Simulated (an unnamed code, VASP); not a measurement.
# One calculation of BaZr2O5, two programs

```
Ba Zr O
1.0
    -0.00035    0.00117    4.12642
    -4.21739   -0.00003    0.00037
     2.10865   -6.73152   -0.00211
Ba Zr O
1 2 5
Direct
  0.49998 0.50001 0.00000
  0.00031 0.15711 0.31422
  0.99967 0.84288 0.68578
  0.00000 0.99994 0.00000
  0.50015 0.13807 0.27610
  0.49986 0.86198 0.72390
  0.00002 0.67890 0.35780
  0.00001 0.32110 0.64220
```

Change from the starting cell: cell x1, atoms moved at random (sigma 0.05 Å) and cell strained at random (1.5 %), then relaxed without symmetry.

Alike in both runs: functional PBE; k mesh 4 × 4 × 4; occupations gaussian, width 0.1 eV; no spin polarisation.

The unnamed code relaxed the structure, and its values are those at the end. VASP's run is a single point on that final structure, the one shown.

```csv
,VASP,unnamed code
version,VASP 6.6.1,unnamed code
potentials or method,"VASP PAW PBE potentials, release 64 (Ba_sv, Zr_sv, O)","scalar-relativistic, plane waves, PAW"
plane-wave cutoff (eV),520,420
valence electrons in the cell,64,64
```

The unnamed code gave:

| Item | Value |
| --- | --- |
| gap on the k mesh at the Fermi level (eV) | 2.79 |
| least direct gap on the mesh (eV) | 3.01 |
| pressure (GPa) | 0.0 |
| rms of the force components (eV/Å) | 0.000 |

Task: Estimate VASP's values.

Result: gap on the k mesh at the Fermi level (eV): 2.77; least direct gap on the mesh (eV): 2.98; pressure (GPa): 0.8; rms of the force components (eV/Å): 0.021.

With one functional, cell and mesh, what is left measures potentials, basis and numerics.

Spin-orbit coupling is off throughout.

Cost of the runs:

- unnamed code: 215 s of wall time on 1 thread of an Arm Neoverse V2, started by `dft run input.yaml --threads 1 --pin off --max-ram 2560MiB --backend cpu --events-out ev --progress --plain --runs-dir out`.

Each time is that of a single run on a host shared with other jobs, which can slow it. The unnamed code's time covers its whole relaxation, of 10 steps. The unnamed code was a development build.
